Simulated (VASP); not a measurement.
# AlP (R3m) in VASP: single point with HSE06

Aim: the single point of AlP with HSE06.

Everything below comes from runs of VASP 6.6.1. Logs are shortened: lines on timing, memory, paths and dates and some standing lists are left out, and cuts for length are marked.

**1. The cell of the first run**

The structure is trigonal, space group R3m (No. 160). The conventional cell has a = 3.913 Å, b = 3.913 Å, c = 9.442 Å, α = 90.00°, β = 90.00°, γ = 120.00°. Within 3.1 Å of Al (site symmetry 3m) lie 4 P at 2.37 to 2.39 Å. Within 3.1 Å of P (site symmetry 3m) lie 4 Al at 2.37 to 2.39 Å.

**2. Single point, HSE06 (epitaxial 111 strain +1.0%)**

POSCAR

```
AlP
1.0
   -0.0273925721      2.7392572066      2.7392572066
    2.7392572066     -0.0273925721      2.7392572066
    2.7392572066      2.7392572066     -0.0273925721
Al P
1 1
Direct
   -0.0006988778     -0.0006988778     -0.0006988778
    0.2506988778      0.2506988778      0.2506988778
```

INCAR.step1

```
SYSTEM = AlP
PREC = Accurate ; ENCUT = 400
EDIFF = 1E-5 ; ISMEAR = 0
SIGMA = 0.01 ; LREAL = .FALSE.
LASPH = .TRUE. ; NELM = 120
ALGO = Normal ; ISIF = 2
LWAVE = .TRUE. ; LCHARG = .FALSE.
NBANDS = 11 ; GGA = PE
GGA_COMPAT = .FALSE.
```

INCAR.step2

```
SYSTEM = AlP
PREC = Accurate ; ENCUT = 400
EDIFF = 1E-6 ; ISMEAR = 0
SIGMA = 0.01 ; LREAL = .FALSE.
LASPH = .TRUE. ; NELM = 120
ALGO = Normal ; ISIF = 2
LWAVE = .FALSE. ; LCHARG = .FALSE.
GGA = PE ; LHFCALC = .TRUE.
HFSCREEN = 0.2079 ; PRECFOCK = Normal
NBANDS = 11 ; ISTART = 1
GGA_COMPAT = .FALSE.
```

KPOINTS

```
Automatic mesh
0
G
  6 6 6
  0 0 0
```

Potentials or basis: VASP PAW PBE potentials, release 64 (Al, P).

The run is started by

```sh
cat potpaw_PBE.64/Al/POTCAR potpaw_PBE.64/P/POTCAR > POTCAR
cp INCAR.step1 INCAR
mpirun -np 1 vasp_std > vasp.out
cp INCAR.step2 INCAR
mpirun -np 1 vasp_std > vasp.out
```

OUTCAR:

```text
SYSTEM = AlP
   PREC = Accurate
   ENCUT = 400
   EDIFF = 1E-6
   ISMEAR = 0
   LREAL = .FALSE.
   LASPH = .TRUE.
   NELM = 120
   ISIF = 2
   GGA = PE
   LHFCALC = .TRUE.
   HFSCREEN = 0.2079
   PRECFOCK = Normal
   ISTART = 1

 ion  position               nearest neighbor table
   1  0.999  0.999  0.999-   2 2.37   2 2.39   2 2.39   2 2.39
   2  0.251  0.251  0.251-   1 2.37   1 2.39   1 2.39   1 2.39

  LATTYP: Found a trigonal (rhomboedric) cell.
 ALAT       =     3.8739915386
 COS(alpha) =     0.4899755012

  Lattice vectors:

 A1 = (  -0.0273925721,   2.7392572066,   2.7392572066)
 A2 = (   2.7392572066,  -0.0273925721,   2.7392572066)
 A3 = (   2.7392572066,   2.7392572066,  -0.0273925721)

Analysis of symmetry for initial positions (statically):
=====================================================================
 Subroutine PRICEL returns:
 Original cell was already a primitive cell.

 Routine SETGRP: Setting up the symmetry group for a
 trigonal (rhombohedral) supercell.

 Subroutine GETGRP returns: Found  6 space group operations
 (whereof  6 operations were pure point group operations)
 out of a pool of 12 trial point group operations.

The static configuration has the point symmetry C_3v.

Analysis of symmetry for dynamics (positions and initial velocities):
=====================================================================
 Subroutine PRICEL returns:
 Original cell was already a primitive cell.

 Routine SETGRP: Setting up the symmetry group for a
 trigonal (rhombohedral) supercell.

 Subroutine GETGRP returns: Found  6 space group operations
 (whereof  6 operations were pure point group operations)
 out of a pool of 12 trial point group operations.

The dynamic configuration has the point symmetry C_3v.

 Subroutine INISYM returns: Found  6 space group operations
 (whereof  6 operations are pure point group operations),
 and found     1 'primitive' translations

----------------------------------------------------------------------------------------

                                     Primitive cell

  volume of cell :      41.7248

  direct lattice vectors                    reciprocal lattice vectors
    -0.027392572  2.739257207  2.739257207    -0.179815834  0.181632155  0.181632155
     2.739257207 -0.027392572  2.739257207     0.181632155 -0.179815834  0.181632155
     2.739257207  2.739257207 -0.027392572     0.181632155  0.181632155 -0.179815834

  length of vectors
     3.873991539  3.873991539  3.873991539     0.313550975  0.313550975  0.313550975

  position of ions in fractional coordinates (direct lattice)
     0.999301122  0.999301122  0.999301122
     0.250698878  0.250698878  0.250698878

  ion indices of the primitive-cell ions
   primitive index   ion index
                 1           1
                 2           2

----------------------------------------------------------------------------------------

 KPOINTS: Automatic mesh

Automatic generation of k-mesh.
 Grid dimensions read from file:
 generate k-points for:    6    6    6

 Generating k-lattice:

  Cartesian coordinates                     Fractional coordinates (reciprocal lattice)
    -0.029969306  0.030272026  0.030272026     0.166666667  0.000000000  0.000000000
     0.030272026 -0.029969306  0.030272026     0.000000000  0.166666667  0.000000000
     0.030272026  0.030272026 -0.029969306     0.000000000  0.000000000  0.166666667

  Length of vectors
     0.052258496  0.052258496  0.052258496

  Shift w.r.t. Gamma in fractional coordinates (k-lattice)
     0.000000000  0.000000000  0.000000000

 Subroutine IBZKPT returns following result:
 ===========================================

 Found     32 irreducible k-points:

 Following reciprocal coordinates:
            Coordinates               Weight
  0.000000  0.000000  0.000000      1.000000
  0.166667  0.000000  0.000000      6.000000
  0.333333 -0.000000 -0.000000      6.000000
  0.500000 -0.000000 -0.000000      3.000000
  0.166667  0.166667  0.000000      6.000000
  0.333333  0.166667 -0.000000     12.000000
[... 16 lines left out ...]
  0.500000  0.500000  0.166667      6.000000
 -0.333333  0.500000  0.166667     12.000000
 [... further k-points ...]
   k-points           NKPTS =     32   k-points in BZ     NKDIM =    216   number of bands    NBANDS=     11
   number of dos      NEDOS =    301   number of ions     NIONS =      2
   total plane-waves  NPLWV =  21952
   dimension x,y,z NGX =    28 NGY =   28 NGZ =   28
   dimension x,y,z NGXF=    56 NGYF=   56 NGZF=   56
   ions per type =               1   1
   NGX,Y,Z   is equivalent  to a cutoff of  12.02, 12.02, 12.02 a.u.
   NGXF,Y,Z  is equivalent  to a cutoff of  24.03, 24.03, 24.03 a.u.
 SYSTEM =  AlP
   PREC   = accura    normal or accurate (medium, high low for compatibility)
   ISTART =      1    job   : 0-new  1-cont  2-samecut
   ICHARG =      0    charge: 1-file 2-atom 10-const
   ISPIN  =      1    spin polarized calculation?
   LNONCOLLINEAR =      F non collinear calculations
   LSORBIT =      F    spin-orbit coupling
   LASPH  =      T    aspherical Exc in radial PAW
   ENCUT  =  400.0 eV  29.40 Ry    5.42 a.u.   6.32  6.32  6.32*2*pi/ulx,y,z
   NELM   =    120;   NELMIN=  2; NELMDL=  0     # of ELM steps
   EDIFF  = 0.1E-05   stopping-criterion for ELM
   LREAL  =      F    real-space projection
   EDIFFG = 0.1E-04   stopping-criterion for IOM
   NSW    =      0    number of steps for IOM
   IBRION =     -1    ionic relax: 0-MD 1-quasi-New 2-CG
   NFREE  =      0    steps in history (QN), initial steepest desc. (CG)
   ISIF   =      2    stress and relaxation
   ISYM   =      3    0-nonsym 1-usesym 2-fastsym
   POTIM  = 0.5000    time-step for ionic-motion
   TEBEG  =    0.0;   TEEND  =   0.0 temperature during run
   PSTRESS=    0.0 pullay stress
   NELECT =       8.0000    total number of electrons
   NUPDOWN=      -1.0000    fix difference up-down
   EMIN   =  10.00;   EMAX   =-10.00  energy-range for DOS
   EFERMI =   0.00;   METHOD = LEGACY
   ISMEAR =     0;   SIGMA  =   0.01  broadening in eV -4-tet -1-fermi 0-gaus
   EFERMI_NEDOS =   21; number of points for ismear=-14 and -15
   IALGO  =     38    algorithm
   IMIX   =      1    mixing-type and parameters
     AMIX     =   0.40;   BMIX     =  1.00
     AMIX_MAG =   1.60;   BMIX_MAG =  1.00
  volume/ion in A,a.u.               =      20.86       140.79
  Fermi-wavevector in a.u.,A,eV,Ry     =   0.944003  1.783907 12.124720  0.891142
  Thomas-Fermi vector in A             =   2.071766
   LORBIT       =      0    0 simple, 1 ext, 2 COOP (PROOUT), +10 PAW based schemes
   GGA     = PE    functional components
   LHFCALC =     T    Hartree Fock is set to
   PRECFOCK=normal    Normal, Fast or Accurate (Low or Medium for compatibility)
   ENCUT4O =  -1.0   cutoff for four orbital integrals eV
   NKREDX  =     1    reduce k-point grid by
   NKREDY  =     1    reduce k-point grid by
   NKREDZ  =     1    reduce k-point grid by
   AEXX    =    0.2500 exact exchange contribution
   HFSCREEN=    0.2079 screening length (either q_TF or 0.3 A-1)
   HFSCREENC=   0.2079 screening length for correlation (either q_TF or 0.3 A-1)
   ENCUTFOCK=  -1.0 apply spherical cutoff to Coloumb kernel
   IVDW    =     0    specifies the selected vdW correction
   LEPSILON=     F    determine dielectric tensor
   LRPA    =     F    only Hartree local field effects (RPA)
 non-spin polarized calculation
 Gauss-broadening in eV      SIGMA  =   0.01
  energy-cutoff  :      400.00
  volume of cell :       41.72
 maximum number of plane-waves:       772
 NGX is ok and might be reduce to    28
  NGX = 20; NGY = 20; NGZ = 20

 number of electron       8.0000001 magnetization

 Free energy of the ion-electron system (eV)
  ---------------------------------------------------
  ext. energy  EPLUGINS =         0.00000000
  ---------------------------------------------------
  free energy    TOTEN  =       -11.99193705 eV

  energy without entropy =      -11.99193705  energy(sigma->0) =      -11.99193705

 E-fermi :   4.0631     XC(G=0):  -7.6078

 val. band max:        3.9591459079   @ k =   0.0000   0.0000   0.0000
 cond. band min:       6.1891064126   @ k =   0.5000   0.5000  -0.0000
 fundamental gap:      2.2299605047
 Fermi energy:         4.0631121464

 k-point     1 :       0.0000    0.0000    0.0000
  band No.  band energies     occupation
      1      -8.7396      2.00000
      2       3.8423      2.00000
      3       3.8423      2.00000
      4       3.9591      2.00000
      5       7.8607      0.00000
      6       9.2671      0.00000
      7       9.2671      0.00000
      8       9.4785      0.00000
      9      13.8633      0.00000
     10      13.8633      0.00000
     11      15.0642      0.00000

 k-point     2 :       0.1667    0.0000    0.0000
  band No.  band energies     occupation
      1      -8.4161      2.00000
      2       1.8627      2.00000
      3       3.5969      2.00000
      4       3.6864      2.00000
      5       8.3022      0.00000
      6       9.7279      0.00000
      7       9.8789      0.00000
      8      10.3651      0.00000
      9      13.1388      0.00000
     10      13.2172      0.00000
     11      15.7165      0.00000

 k-point     3 :       0.3333   -0.0000   -0.0000
  band No.  band energies     occupation
      1      -7.5769      2.00000
      2      -0.8243      2.00000
      3       3.2098      2.00000
      4       3.2757      2.00000
      5       7.7213      0.00000
      6       9.8254      0.00000
      7       9.9315      0.00000
      8      12.7582      0.00000
      9      14.0343      0.00000
     10      14.2397      0.00000
     11      15.1923      0.00000
[... 267 lines left out ...]
 k-point    23 :       0.5000    0.5000    0.1667
  band No.  band energies     occupation
      1      -6.4489      2.00000
      2      -1.4684      2.00000
      3       0.9955      2.00000
      4       1.8363      2.00000
      5       6.8562      0.00000
      6       8.6652      0.00000
      7      13.2041      0.00000
      8      13.4461      0.00000
      9      16.3160      0.00000
     10      17.0407      0.00000
     11      18.6915      0.00000

 k-point    24 :      -0.3333    0.5000    0.1667
  band No.  band energies     occupation
      1      -6.1911      2.00000
      2      -1.6075      2.00000
      3       0.7856      2.00000
      4       1.0713      2.00000
      5       7.9779      0.00000
      6       9.0500      0.00000
      7      12.5254      0.00000
      8      12.9673      0.00000
      9      16.3050      0.00000
     10      17.1195      0.00000
     11      18.3571      0.00000

 [... further k-points ...]

------------------------ aborting loop because EDIFF is reached ----------------------------------------

  FORCE on cell =-STRESS in cart. coord.  units (eV):
  Direction    XX          YY          ZZ          XY          YZ          ZX
  --------------------------------------------------------------------------------------
  -------------------------------------------------------------------------------------
  Total       -0.4307100     -0.4307100     -0.4307100      0.1685793      0.1685793      0.1685793
  in kB      -16.5386966    -16.5386966    -16.5386966      6.4732225      6.4732225      6.4732225
  external PRESSURE =     -16.5386966 kB  Pullay stress =       0.0000000 kB

 VOLUME and BASIS-vectors are now :
 -----------------------------------------------------------------------------
  energy-cutoff  :      400.00
  volume of cell :       41.72
      direct lattice vectors                 reciprocal lattice vectors
    -0.027392572  2.739257207  2.739257207    -0.179815834  0.181632155  0.181632155
     2.739257207 -0.027392572  2.739257207     0.181632155 -0.179815834  0.181632155
     2.739257207  2.739257207 -0.027392572     0.181632155  0.181632155 -0.179815834

 POSITION                                       TOTAL-FORCE (eV/Angst)
 -----------------------------------------------------------------------------------
      5.44731      5.44731      5.44731         0.000300      0.000300      0.000300
      1.36659      1.36659      1.36659        -0.000300     -0.000300     -0.000300
 -----------------------------------------------------------------------------------
    total drift:                               -0.000009     -0.000009     -0.000009

  FREE ENERGIE OF THE ION-ELECTRON SYSTEM (eV)
  ---------------------------------------------------
  free  energy   TOTEN  =       -11.9919370546 eV

  energy  without entropy=      -11.9919370546  energy(sigma->0) =      -11.99193705
```

It took 19 min on 1 thread of Oxide Virtual Turin-like, shared host; peak memory 0.23 GiB.

What came out:

```yaml
Free_energy: -11.9919 eV
Pressure: -1.7 GPa
Band_gap_on_the_k_mesh: 2.23 eV (least direct gap 3.90 eV)
```

Levels at points of the mesh, in eV from the valence-band top:
| k point | band 1 | band 2 | band 3 | band 4 | band 5 | band 6 | band 7 | band 8 | band 9 |
| --- | --- | --- | --- | --- | --- | --- | --- | --- | --- |
| (0.00, 0.00, 0.00) | -12.70 | -0.12 | -0.12 | 0.00 | 3.90 | 5.31 | 5.31 | 5.52 | 9.90 |
| (0.50, 0.00, 0.00) | -10.92 | -6.07 | -0.91 | -0.85 | 3.51 | 5.64 | 5.74 | 9.17 | 12.58 |
| (0.50, 0.50, 0.00) | -10.19 | -5.85 | -2.40 | -2.28 | 2.23 | 3.16 | 12.13 | 12.18 | 13.11 |
| (0.50, 0.50, 0.50) | -10.84 | -6.03 | -0.98 | -0.98 | 3.34 | 5.58 | 5.58 | 9.07 | 12.80 |

Caveat: the cell differs from its parent crystal (epitaxial 111 strain +1.0%); the PAW data sets were made with another functional, which shifts forces and pressure a little. A k mesh can miss the band edges.
